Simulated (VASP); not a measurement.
**WCl2F4: single point with PBE**

The system is WCl2F4.

```
CELL_PARAMETERS angstrom
5.67356 0.00000 0.00000
0.00000 5.67356 0.00000
0.00000 0.00000 5.37107
ATOMIC_POSITIONS crystal
W 0.00000 0.00000 0.00000
Cl 0.50000 0.00000 0.00000
Cl 0.00000 0.50000 0.00000
F 0.14238 0.14238 0.27052
F 0.85762 0.14238 0.72948
F 0.14238 0.85762 0.72948
F 0.85762 0.85762 0.27052
```

The cell was generated, and may not be a known phase.

- Program: VASP 6.6.1
- Task: single point
- Functional: PBE
- Potentials or basis: VASP PAW PBE potentials, release 64 (W_sv, Cl, F)
- Cutoff: 600 eV
- k mesh: 2 × 2 × 3
- Occupations: gaussian, width 0.15 eV
- Spin: no spin polarisation

* Pressure: 1.2 GPa
* Largest force: 0.449 eV/Å
* Band gap on the k mesh: 0.30 eV

Forces on the atoms (eV/Å):
```
W    0.000  0.000  0.000
Cl   0.000  0.000  0.000
Cl   0.000  0.000  0.000
F    0.186  0.186  0.365
F   -0.186  0.186 -0.365
F    0.186 -0.186 -0.365
F   -0.186 -0.186  0.365
```

Stress tensor (GPa, compression positive):
```
0.59 0.00 0.00
0.00 0.59 0.00
0.00 0.00 2.38
```

Levels at points of the mesh, in eV from the valence-band top:
```tsv
k point	band 25	band 26	band 27	band 28	band 29	band 30	band 31	band 32
(0.00, 0.00, 0.00)	-0.88	-0.52	-0.52	0.00	0.30	0.75	1.18	3.62
(0.50, 0.00, 0.00)	-0.76	-0.61	-0.32	-0.24	0.45	1.23	2.60	3.47
(0.50, 0.50, 0.00)	-1.03	-0.24	-0.24	-0.22	1.16	2.23	2.82	3.40
```

Run time: 69 s on 1 thread of Intel Xeon 8481C (shared host), peak memory 0.33 GiB.

Caveat: the k points lie up to 0.55 Å⁻¹ apart; spin-orbit coupling is left out, which moves the levels of the heavy elements. A k mesh can miss the band edges.
